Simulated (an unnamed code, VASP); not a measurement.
**One calculation of MnSi, two programs**

```
CELL_PARAMETERS angstrom
4.61510 0.00000 0.00000
0.00000 4.61510 0.00000
0.00000 0.00000 4.61510
ATOMIC_POSITIONS crystal
Mn 0.13382 0.13382 0.13382
Mn 0.36618 0.86618 0.63382
Mn 0.63382 0.36618 0.86618
Mn 0.86618 0.63382 0.36618
Si 0.84406 0.84406 0.84406
Si 0.65594 0.15594 0.34406
Si 0.34406 0.65594 0.15594
Si 0.15594 0.34406 0.65594
```

Alike in both runs: functional PBEsol; k mesh 8 × 8 × 8; occupations gaussian, width 0.1 eV; collinear spin.

The unnamed code relaxed the structure, and its values are those at the end. VASP's run is a single point on that final structure, the one shown.

```csv
,VASP,unnamed code
version,VASP 6.6.1,unnamed code
potentials or method,"VASP PAW PBE potentials, release 64 (Mn_pv, Si)","scalar-relativistic, plane waves, PAW"
plane-wave cutoff (eV),520,420
valence electrons in the cell,68,76
```

The unnamed code gave:

| Item | Value |
| --- | --- |
| gap on the k mesh at the Fermi level (eV) | none |
| pressure (GPa) | -17.3 |
| rms of the force components (eV/Å) | 0.000 |
| net moment per atom (μB) | 0.50 |
| size of the moment on the site where the two differ most (μB) | 1.02 |

Task: What did VASP give for the same quantities?

Result: gap on the k mesh at the Fermi level (eV): none; pressure (GPa): -17.1; rms of the force components (eV/Å): 0.006; net moment per atom (μB): 0.50; size of the moment on the site where the two differ most (μB): 1.07.

VASP's potentials were made for PBE, not for PBEsol. Site moments also hang on the region over which each program counts them. A gap of «none» marks a metal or a gap that the smearing closes. The functional is the same, so the differences come from potentials, cutoffs and numerics. VASP's potentials hold 68 valence electrons a cell and the unnamed code's 76, so a difference there can come from the potentials and not from the codes. The unnamed code's warnings: stress scf threshold loose.

How long it took:

|  | unnamed code | VASP |
| --- | --- | --- |
| wall time | 57 s | not given |
| run on | 2 threads | 1 core |
| processor | Intel Xeon Platinum 8488C (Sapphire Rapids) | Intel Xeon (Emerald Rapids) |
| launch command | `dft run input.yaml --threads 2 --pin off --max-ram 5120MiB --backend cpu --events-out ev --progress --plain --runs-dir out` | `mpirun -np 1 vasp_std > vasp.out` |

Each run was timed once on a host shared with other jobs, which can slow it. The unnamed code's time covers its whole relaxation, of 3 steps. The unnamed code was a development build.
